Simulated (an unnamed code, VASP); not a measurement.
## MgSe: VASP beside the unnamed code

File INCAR:

```
  ALGO = Normal
  EDIFF = 1E-8
  ENCUT = 520
  GGA = PS
  GGA_COMPAT = F
  ISIF = 2
  ISMEAR = -1
  LASPH = T
  LCHARG = F
  LEFG = T
  LREAL = F
  LWAVE = F
  NBANDS = 16
  NELM = 120
  PREC = Accurate
  SIGMA = 0.01
```

Contents of KPOINTS:

```
k-points
0
Gamma
  7 7 4
```

Contents of POSCAR:

```
MgSe
1.0
    4.1352906406      0.0000000000      0.0000000000
   -2.0676453203      3.5812667468      0.0000000000
    0.0000000000      0.0000000000      6.6775620933
Mg Se
2 2
Direct
    0.6666666667      0.3333333333      0.4983122400
    0.3333333333      0.6666666667      0.9983122400
    0.6666666667      0.3333333333      0.8766877600
    0.3333333333      0.6666666667      0.3766877600
```

Input for the unnamed code:

```yaml
crystal:
  lattice:
    - [4.1352906406, 0.0, 0.0]
    - [-2.0676453203, 3.5812667468, 0.0]
    - [0.0, 0.0, 6.6775620933]
  atoms:
    - { symbol: Mg, position: [0.6666666667, 0.3333333333, 0.49831224] }
    - { symbol: Mg, position: [0.3333333333, 0.6666666667, 0.99831224] }
    - { symbol: Se, position: [0.6666666667, 0.3333333333, 0.87668776] }
    - { symbol: Se, position: [0.3333333333, 0.6666666667, 0.37668776] }
kpoints:
  mp_grid: { grid: [7, 7, 4] }
scf:
  occupations: { method: fermi_dirac, width: 0.01 }
hamiltonian:
  xc: pbesol
  pseudopotentials: { kind: all_electron, datasets: crystal }
output:
  forces: true
  stress: true
  eigenvalues: true
  efg: { contact_densities: true }
```

Change from the starting cell: volume scaled by 0.94, crystal datasets.

Alike in both runs: task electric field gradients; functional PBEsol; k mesh 7 × 7 × 4; occupations fermi-dirac, width 0.01 eV; no spin polarisation.

|  | VASP | unnamed code |
| --- | --- | --- |
| version | VASP 6.6.1 | unnamed code |
| potentials or method | VASP PAW PBE potentials, release 64 (Mg, Se), cutoff 520 eV | all-electron PAW with datasets made for the crystal, scalar-relativistic |

The unnamed code gave:

```
gap on the k mesh at the Fermi level (eV)                     : 2.79
pressure (GPa)                                                : 3.0
traceless stress, the component that is largest in VASP (GPa) : -0.09
rms of the force components (eV/Å)                            : 0.011
size of Vzz on the site where it differs most (V/Å²)          : 0.3
```

**Question.** Which values does VASP return?

**Answer.** gap on the k mesh at the Fermi level (eV): 2.79; pressure (GPa): 3.0; traceless stress, the component that is largest in VASP (GPa): -0.09; rms of the force components (eV/Å): 0.011; size of Vzz on the site where it differs most (V/Å²): 0.2.

VASP's potentials were made for PBE, not for PBEsol. Atom by atom the forces differ by 0.000 eV/Å (rms over components). The unnamed code ran all-electron here, and VASP with PAW potentials.

Run times:

- unnamed code: 9.8 s of wall time on 1 thread of an Arm Neoverse V1, started by `dft run input.yaml --threads 1 --pin off --max-ram 6144MiB --backend cpu --events-out ev --progress --plain --runs-dir out`.

Each time is that of a single run on a host shared with other jobs, which can slow it. A time includes anything else that the run computed. The unnamed code was a development build.
